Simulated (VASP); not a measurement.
A run of VASP 6.6.1:

File INCAR:

```
SYSTEM = Y
PREC     = Accurate       ! precision mode
ENCUT    = 520            ! plane-wave cutoff, eV
EDIFF    = 1E-8           ! SCF threshold, eV
ISMEAR   = -1             ! smearing method
SIGMA    = 0.03           ! smearing width, eV
LREAL    = .False.        ! projectors in reciprocal space
LASPH    = .True.         ! aspherical terms in the spheres
NELM     = 80             ! most SCF steps
ALGO     = Normal         ! electronic algorithm
ISIF     = 2              ! what is computed and relaxed
LWAVE    = .False.        ! write WAVECAR
LCHARG   = .False.        ! write CHGCAR
GGA      = PE             ! functional
LEFG     = .True.       
NBANDS   = 12             ! bands
```

The input KPOINTS:

```
Automatic mesh
0
Gamma
  12 12 12
  0 0 0
```

The input POSCAR:

```
Y
1.0
    0.0000000000      2.5106450594      2.5106450594
    2.5106450594      0.0000000000      2.5106450594
    2.5106450594      2.5106450594      0.0000000000
Y
1
Direct
    0.0000000000      0.0000000000      0.0000000000
```

Potentials or basis: VASP PAW PBE potentials, release 64 (Y_sv).

The run is started by

```sh
$ cat potpaw_PBE.64/Y_sv/POTCAR > POTCAR
$ mpirun -np 1 vasp_std > vasp.out
```

Hardware: 1 thread of Intel(R) Xeon(R) Platinum 8259CL CPU @ 2.50GHz (Skylake/Cascade Lake) (shared host).

Problem. Estimate the wall time of this run.

Solution. Run time: 29 s on 1 thread of Intel(R) Xeon(R) Platinum 8259CL CPU @ 2.50GHz (Skylake/Cascade Lake), on a shared host, peak memory 0.19 GiB. Counts: scf iterations 16, k points 72.
